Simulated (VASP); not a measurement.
# Al24H2O37 in VASP: notebook

Al24H2O37 is run at these levels: PBE+D3(BJ); tasks: single point.

Everything below comes from runs of VASP 6.6.1. Logs are shortened: lines on timing, memory, paths and dates and some standing lists are left out, and cuts for length are marked.

### Step 1. The cell of the first run

The cell holds a slab with vacuum, 63 atoms: a = 9.518 Å, b = 9.518 Å, c = 21.506 Å, α = 90.00°, β = 90.00°, γ = 120.00°.

### Step 2. Single point, PBE+D3(BJ), collinear spin

Input file INCAR:

```
ALGO = Normal ; EDIFF = 1E-6
ENCUT = 520 ; GGA = PE
GGA_COMPAT = F ; ISIF = 2
ISMEAR = 0 ; ISPIN = 2
IVDW = 12 ; LASPH = T
LCHARG = F ; LORBIT = 11
LREAL = Auto ; LWAVE = F
MAGMOM = 0 0 0 0 0 0 0 0 0 0 0 0 0 0 0 0 0 0 0 0 0 0 0 0 0 0 0 0 0 0 0 0 0 0 0 0 0 0 0 0 0 0 0 0 0 0 0 0 0 0 0 0 0 0 0 0 0 0 0 0 0.5 -0.5 0 ; NBANDS = 189
NELM = 200 ; NELMDL = -8
PREC = Accurate ; SIGMA = 0.03
```

Input file KPOINTS:

```
k-points
0
Gamma
  1 1 1
```

Input file POSCAR:

```
Al24H2O37
1.0
    9.5180000000      0.0000000000      0.0000000000
   -4.7590000000      8.2428300000      0.0000000000
    0.0000000000      0.0000000000     21.5063460000
Al O H
24 37 2
Direct
    0.0000000000      0.0000000000      0.2169200000
    0.3349935500      0.1665735700      0.3034391000
   -0.0016788400     -0.0009983300      0.3583391400
    0.3333330000      0.1666670000      0.1162450000
    0.1666670000      0.3333330000      0.1941760000
    0.1672954400      0.3351053300      0.3160812500
    0.0000000000      0.5000000000      0.2169200000
    0.3346638500      0.6654920500      0.3052022600
   -0.0002915500      0.5002310700      0.3605929500
    0.3333330000      0.6666670000      0.1162450000
    0.1666670000      0.8333330000      0.1941760000
    0.1664797000      0.8331873200      0.3175781400
    0.5000000000      0.0000000000      0.2169200000
    0.8326971900      0.1671466600      0.3055756700
    0.5005547800      0.0002657300      0.3619621700
    0.8333330000      0.1666670000      0.1162450000
    0.6666670000      0.3333330000      0.1941760000
    0.6648005600      0.3345920300      0.3172033400
    0.5000000000      0.5000000000      0.2169200000
    0.8302421800      0.6654105800      0.3048144900
    0.5077688000      0.5086278700      0.3809383900
    0.8333330000      0.6666670000      0.1162450000
    0.6666670000      0.8333330000      0.1941760000
    0.6653770400      0.8314850000      0.3168081200
    0.1531200000      0.0000000000      0.1552100000
    0.0000000000      0.1531200000      0.1552100000
    0.3468800000      0.3468800000      0.1552100000
    0.4939086100      0.1751676400      0.3587083300
    0.3281055700      0.3227763400      0.3581146600
    0.1808955100      0.0071244500      0.3582536400
    0.0103930600      0.3351070300      0.2585672300
    0.1653554100      0.1763682300      0.2583911400
    0.3211227500      0.4871147300      0.2574838900
    0.1531200000      0.5000000000      0.1552100000
    0.0000000000      0.6531200000      0.1552100000
    0.3468800000      0.8468800000      0.1552100000
    0.4953024000      0.6741123600      0.3580696900
    0.3249099000      0.8196372500      0.3588978500
    0.1806044500      0.5042320900      0.3597418700
    0.0109705500      0.8356428800      0.2586929700
    0.1646217000      0.6754479900      0.2587654500
    0.3230908700      0.9878070900      0.2579467300
    0.6531200000      0.0000000000      0.1552100000
    0.5000000000      0.1531200000      0.1552100000
    0.8468800000      0.3468800000      0.1552100000
    0.9975974100      0.1772280900      0.3589698700
    0.8234362500      0.3200388600      0.3587526200
    0.6806649700      0.0044890600      0.3589034900
    0.5110893200      0.3329825400      0.2570457300
    0.6647574400      0.1757500300      0.2584363100
    0.8236161800      0.4889235900      0.2582154400
    0.6531200000      0.5000000000      0.1552100000
    0.5000000000      0.6531200000      0.1552100000
    0.8468800000      0.8468800000      0.1552100000
    0.9942443100      0.6755753600      0.3587755200
    0.8227975800      0.8182578100      0.3590570600
    0.6778178100      0.5055110300      0.3578499300
    0.5112293800      0.8351275500      0.2581998100
    0.6666122000      0.6791740700      0.2566353000
    0.8257683500      0.9903411400      0.2590500000
    0.4141194100      0.4202763000      0.4583373100
    0.3296802800      0.3280093100      0.4182664200
    0.3560427400      0.4708033600      0.4757325300
```

Potentials or basis: VASP PAW PBE potentials, release 64 (Al, O, H).

Launch:

```
$ cat potpaw_PBE.64/Al/POTCAR potpaw_PBE.64/O/POTCAR potpaw_PBE.64/H/POTCAR > POTCAR
$ mpirun -np 1 vasp_gam > vasp.out
```

OUTCAR:

```text
EDIFF = 1E-6
   ENCUT = 520
   GGA = PE
   ISIF = 2
   ISMEAR = 0
   ISPIN = 2
   IVDW = 12
   LASPH = T
   LORBIT = 11
   LREAL = Auto
   NELM = 200
   NELMDL = -8
   PREC = Accurate
 IVDW          = 12

 ion  position               nearest neighbor table
   1  0.000  0.000  0.217-  60 1.85  40 1.85  32 1.86  25 1.97  54 1.97  26 1.97  23 2.79   5 2.79
                            11 2.79   3 3.04   2 3.33  20 3.34  14 3.35
   2  0.335  0.167  0.303-  28 1.89  30 1.90  49 1.91  42 1.92  29 1.92  32 1.92  18 2.73  12 2.76
                             6 2.78  15 3.01   3 3.02  21 3.28  13 3.31  19 3.32   1 3.33
   3  0.998  0.999  0.358-  56 1.70  46 1.70  30 1.70  24 2.89  12 2.89   6 2.92  14 2.98  20 2.98
                             2 3.02   1 3.04
   4  0.333  0.167  0.116-  27 1.85  25 1.85  44 1.85   5 3.22  17 3.22  11 3.22
   5  0.167  0.333  0.194-  27 1.85  26 1.85  34 1.85  33 2.00  32 2.03  31 2.04   6 2.62  19 2.79
                             1 2.79   7 2.79   4 3.22  16 3.22  10 3.22
   6  0.167  0.335  0.316-  39 1.81  46 1.81  29 1.83  33 1.93  31 1.94  32 1.95   5 2.62   8 2.73
                            14 2.77   2 2.78   9 2.90   3 2.92  21 3.13
   7  0.000  0.500  0.217-  31 1.85  41 1.85  51 1.86  34 1.97  45 1.97  35 1.97  17 2.79  11 2.79
                             5 2.79   9 3.09  14 3.34  20 3.35   8 3.35
   8  0.335  0.665  0.305-  37 1.87  38 1.91  39 1.91  33 1.93  58 1.93  41 1.94   6 2.73  24 2.74
                            12 2.78   9 3.01  15 3.02  21 3.17  19 3.32  13 3.35   7 3.35
   9  1.000  0.500  0.361-  55 1.70  47 1.70  39 1.70  12 2.90   6 2.90  18 2.91  14 2.99   8 3.01
                            20 3.01   7 3.09
  10  0.333  0.667  0.116-  36 1.85  34 1.85  53 1.85  11 3.22  23 3.22   5 3.22
  11  0.167  0.833  0.194-  36 1.85  35 1.85  25 1.85  42 2.02  40 2.04  41 2.04  12 2.65  13 2.79
                             7 2.79   1 2.79  10 3.22  22 3.22   4 3.22
  12  0.166  0.833  0.318-  55 1.81  38 1.81  30 1.82  41 1.96  40 1.96  42 1.96  11 2.65   2 2.76
                             8 2.78  20 2.79   3 2.89   9 2.90  15 2.91
  13  0.500  0.000  0.217-  58 1.85  50 1.85  42 1.85  43 1.97  36 1.97  44 1.97  11 2.79  17 2.79
                            23 2.79  15 3.12   2 3.31  14 3.34   8 3.35
  14  0.833  0.167  0.306-  47 1.89  48 1.89  46 1.91  50 1.93  60 1.93  31 1.93   6 2.77  18 2.78
                            24 2.78   3 2.98   9 2.99  15 2.99  13 3.34   7 3.34   1 3.35
  15  0.501  0.000  0.362-  48 1.70  38 1.70  28 1.70  12 2.91  24 2.92  18 2.92  14 2.99   2 3.01
                             8 3.02  13 3.12
  16  0.833  0.167  0.116-  45 1.85  43 1.85  26 1.85  17 3.22   5 3.22  23 3.22
  17  0.667  0.333  0.194-  45 1.85  44 1.85  52 1.85  49 2.00  51 2.03  50 2.03  18 2.65   7 2.79
                            13 2.79  19 2.79  16 3.22   4 3.22  22 3.22
  18  0.665  0.335  0.317-  57 1.80  28 1.81  47 1.82  49 1.95  51 1.96  50 1.97  17 2.65   2 2.73
                            20 2.74  14 2.78   9 2.91  15 2.92  21 3.05
  19  0.500  0.500  0.217-  59 1.86  49 1.86  33 1.86  52 1.97  53 1.97  27 1.97   5 2.79  23 2.79
                            17 2.79  20 3.31   2 3.32   8 3.32
  20  0.830  0.665  0.305-  57 1.87  56 1.89  55 1.91  59 1.93  51 1.93  40 1.94  18 2.74  24 2.74
                            12 2.79   3 2.98   9 3.01  21 3.12  19 3.31   1 3.34   7 3.35
  21  0.508  0.509  0.381-  57 1.71  37 1.71  29 1.81  61 1.88  62 1.89  24 3.00  18 3.05  20 3.12
                             6 3.13   8 3.17   2 3.28
  22  0.833  0.667  0.116-  54 1.85  52 1.85  35 1.85  23 3.22  11 3.22  17 3.22
  23  0.667  0.833  0.194-  54 1.85  53 1.85  43 1.85  59 1.99  58 2.03  60 2.05  24 2.64   1 2.79
[... 517 lines left out ...]
 k-point     1 :       0.0000    0.0000    0.0000
  band No.  band energies     occupation
      1     -21.3202      1.00000
      2     -20.4478      1.00000
      3     -19.6776      1.00000
      4     -19.5873      1.00000
      5     -19.5714      1.00000
      6     -19.4051      1.00000
[... 152 lines left out ...]
    159       4.2558      0.00000
    160       4.4463      0.00000
 [bands above 160 left out]

------------------------ aborting loop because EDIFF is reached ----------------------------------------

 Edisp (eV)   -9.91436

 E8    (eV) :    -3.8753

  FORCE on cell =-STRESS in cart. coord.  units (eV):
  Direction    XX          YY          ZZ          XY          YZ          ZX
  --------------------------------------------------------------------------------------
  -------------------------------------------------------------------------------------
  Total      25.26038    26.49872   -36.90080     0.33956     0.07383    -0.06705
  in kB      23.98622    25.16209   -35.03948     0.32244     0.07010    -0.06367
  external pressure =        4.70 kB  Pullay stress =        0.00 kB

 VOLUME and BASIS-vectors are now :
 -----------------------------------------------------------------------------
  energy-cutoff  :      520.00
  volume of cell :     1687.29
      direct lattice vectors                 reciprocal lattice vectors
     9.518000000  0.000000000  0.000000000     0.105064089  0.060658779  0.000000000
    -4.759000000  8.242830000  0.000000000     0.000000000  0.121317557  0.000000000
     0.000000000  0.000000000 21.506346000     0.000000000  0.000000000  0.046497903

 POSITION                                       TOTAL-FORCE (eV/Angst)
 -----------------------------------------------------------------------------------
      0.00000      0.00000      4.66516        -0.013973     -0.022154     -2.479367
      2.39574      1.37304      6.52587        -0.004344      0.012521      0.007943
      4.74777      8.23460      7.70657         0.006924      0.007449      0.041584
      2.37950      1.37381      2.50001         0.026932      0.026215      6.572049
      0.00000      2.74761      4.17602         0.022970      0.116083     -0.670906
     -0.00245      2.76222      6.79775         0.015930      0.003985      0.009231
[... 55 lines left out ...]
      1.57690      2.70372      8.99538         0.001306     -0.042626     -0.013840
      1.14826      3.88075     10.23127        -0.093545      0.058541      0.085184
 -----------------------------------------------------------------------------------
    total drift:                               -0.003742     -0.008942     -0.043518

  FREE ENERGIE OF THE ION-ELECTRON SYSTEM (eV)
  ---------------------------------------------------
  free  energy   TOTEN  =      -448.4200242823 eV

  energy  without entropy=     -448.4200242823  energy(sigma->0) =     -448.42002428

 total charge

# of ion       s       p       d       tot
------------------------------------------
    1        0.306   0.396   0.000   0.703
    2        0.304   0.394   0.000   0.697
    3        0.382   0.469   0.000   0.851
    4        0.355   0.327   0.000   0.682
    5        0.314   0.393   0.000   0.706
    6        0.325   0.443   0.000   0.768
[... 55 lines left out ...]
   62        0.447   0.089   0.000   0.536
   63        0.618   0.123   0.000   0.741
--------------------------------------------------
tot         66.406 143.177   0.000 209.582

 magnetization (x)

# of ion       s       p       d       tot
------------------------------------------
    1        0.000   0.000   0.000   0.000
    2        0.000   0.000   0.000   0.000
    3        0.000   0.000   0.000   0.000
    4        0.000   0.000   0.000   0.000
    5        0.000   0.000   0.000   0.000
    6        0.000   0.000   0.000   0.000
[... 55 lines left out ...]
   62        0.000   0.000   0.000   0.000
   63       -0.000   0.000   0.000  -0.000
--------------------------------------------------
tot          0.000  -0.000   0.000  -0.000
```

Run time: 50 min. Hardware: 1 thread of Intel Xeon 8259CL, shared host; peak memory 2.1 GiB.

What came out:

```yaml
Free_energy: -448.4200 eV
Largest_force: 6.587 eV/Å
Net_moment: 0.00 μB per cell
Valence_electrons_inside_the_program's_atomic_spheres: Al 0.70, 0.85, 0.68, 0.71, 0.77, 0.69, 0.81 (each value once); O 5.09, 5.20, 5.21, 5.17, 5.22, 5.16 (each value once); H 0.54, 0.74
Dispersion_energy_per_atom: -0.157 eV
```

Forces on the atoms (eV/Å):
```
Al  -0.014 -0.022 -2.479
Al  -0.004  0.013  0.008
Al   0.007  0.007  0.042
Al   0.027  0.026  6.572
Al   0.023  0.116 -0.671
Al   0.016  0.004  0.009
Al  -0.033  0.031 -2.363
Al   0.004 -0.002  0.013
Al  -0.004 -0.005  0.039
Al   0.018 -0.020  6.587
Al   0.014 -0.012 -0.536
Al   0.007  0.000  0.010
Al   0.034  0.005 -2.343
Al   0.008  0.000  0.011
Al  -0.009  0.004  0.034
Al  -0.008  0.005  6.586
Al  -0.072 -0.034 -0.503
Al  -0.005  0.005  0.002
Al  -0.001  0.041 -1.822
Al  -0.004  0.001  0.007
Al   0.010 -0.020  0.035
Al  -0.042 -0.002  6.577
Al   0.061 -0.119 -0.549
Al  -0.002 -0.006  0.017
O    1.881  0.487 -1.210
O   -1.371  1.405 -1.195
O   -0.531 -1.945 -1.306
O   -0.018  0.018 -0.013
O   -0.011 -0.008 -0.008
O    0.021  0.000 -0.015
O    0.001 -0.003  0.000
O    0.002 -0.002  0.002
O   -0.003  0.002  0.003
O    1.843  0.497 -1.269
O   -1.355  1.421 -1.193
O   -0.534 -1.909 -1.238
O   -0.016  0.014 -0.016
O   -0.002 -0.023 -0.016
O    0.021  0.003 -0.019
O    0.002 -0.003  0.001
O    0.000  0.004  0.000
O   -0.001  0.000  0.004
O    1.932  0.500 -1.216
O   -1.374  1.339 -1.312
O   -0.507 -1.904 -1.237
O   -0.021  0.015 -0.019
O   -0.010 -0.023 -0.019
O    0.029 -0.005 -0.021
O   -0.001 -0.003  0.006
O   -0.003  0.004  0.004
O   -0.003 -0.005  0.000
O    1.942  0.519 -1.326
O   -1.452  1.399 -1.336
O   -0.476 -1.821 -1.285
O   -0.012  0.021 -0.019
O   -0.012 -0.014 -0.019
O    0.019  0.002 -0.011
O    0.004  0.000  0.001
O    0.003 -0.001  0.003
O   -0.006  0.001 -0.001
O    0.080 -0.012 -0.063
H    0.001 -0.043 -0.014
H   -0.094  0.059  0.085
```

Caveat: the k points lie up to 0.76 Å⁻¹ apart; there is no dipole correction, which matters where the two faces differ.

(Continued in part 2 of 3.)
